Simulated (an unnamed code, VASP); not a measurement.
**Two plane-wave programs on In2Sb**

```
In Sb
1.0
     5.55825    0.00000    0.00000
     0.00000    7.69805    0.00000
     0.00000    0.00000    4.70187
In Sb
4 2
Direct
  0.30123 0.87029 0.50000
  0.80123 0.62971 0.00000
  0.69877 0.12971 0.50000
  0.19877 0.37029 0.00000
  0.50000 0.50000 0.50000
  0.00000 0.00000 0.00000
```

Alike in both runs: functional PBE; k mesh 4 × 4 × 4; occupations gaussian, width 0.1 eV; no spin polarisation.

The unnamed code relaxed the structure, and its values are those at the end. VASP's run is a single point on that final structure, the one shown.

|  | VASP | unnamed code |
| --- | --- | --- |
| version | VASP 6.6.1 | unnamed code |
| potentials or method | VASP PAW PBE potentials, release 64 (In_d, Sb), cutoff 520 eV | scalar-relativistic, plane waves, PAW |
| valence electrons in the cell | 62 | 82 |

|  | VASP | unnamed code | unnamed code less VASP |
| --- | --- | --- | --- |
| gap on the k mesh at the Fermi level (eV) | none | none | - |
| pressure (GPa) | -0.1 | -0.1 | +0.01 |
| rms of the force components (eV/Å) | 0.004 | 0.004 | +0.0002 |

A gap of «none» marks a metal or a gap that the smearing closes. VASP's potentials hold 62 valence electrons a cell and the unnamed code's 82, so a difference there can come from the potentials and not from the codes.

Neither program's run includes spin-orbit coupling.

Run times:

- unnamed code: 101 s of wall time on 1 thread of an Intel Xeon 6975P-C (Granite Rapids), started by `dft run input.yaml --threads 1 --pin off --max-ram 2560MiB --backend cpu --events-out ev --progress --plain --runs-dir out`.

Each time is that of a single run on a shared host, so it is rough. The unnamed code's time covers its whole relaxation, of 13 steps. The unnamed code was a development build.
